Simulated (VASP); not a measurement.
A run of VASP 6.6.1:

INCAR

```
PREC = Accurate ; ENCUT = 520
EDIFF = 1E-6 ; ISMEAR = 0
SIGMA = 0.02 ; LREAL = False
LASPH = True ; NELM = 80
ALGO = Normal ; ISIF = 2
LWAVE = False ; LCHARG = True
GGA = PS ; LELF = True
LVHAR = True ; NBANDS = 56
```

KPOINTS

```
regular mesh
0
Gamma
  6 6 6
```

Contents of POSCAR:

```
AlIn2N3
1.0
    5.1886054839     -2.9879121722      0.0000000000
    5.1886054839      2.9879121722      0.0000000000
    0.0000000000      0.0000000000      5.5585892665
Al In N
2 4 6
Direct
    0.3411722870      0.6588277130      0.9892611511
    0.6588277130      0.3411722870      0.4892611511
    0.9895348605      0.3348323469      0.9877823527
    0.6651676531      0.0104651395      0.9877823527
    0.0104651395      0.6651676531      0.4877823527
    0.3348323469      0.9895348605      0.4877823527
    0.9699361818      0.3332951060      0.3841614039
    0.6667048940      0.0300638182      0.3841614039
    0.0300638182      0.6667048940      0.8841614039
    0.3332951060      0.9699361818      0.8841614039
    0.3664079581      0.6335920419      0.3388513359
    0.6335920419      0.3664079581      0.8388513359
```

Potentials or basis: VASP PAW PBE potentials, release 64 (Al, In_d, N).

Command:

```bash
$ cat potpaw_PBE.64/Al/POTCAR potpaw_PBE.64/In_d/POTCAR potpaw_PBE.64/N/POTCAR > POTCAR
$ mpirun -np 1 vasp_std > vasp.out
```

Hardware: 1 thread of Intel Xeon 8481C (shared host).

Task: Estimate the wall time of this run.

Result: Wall time 9.3 min on 1 thread of Intel Xeon 8481C, on a shared host, peak memory 0.55 GiB. Counts: scf iterations 15, k points 52.
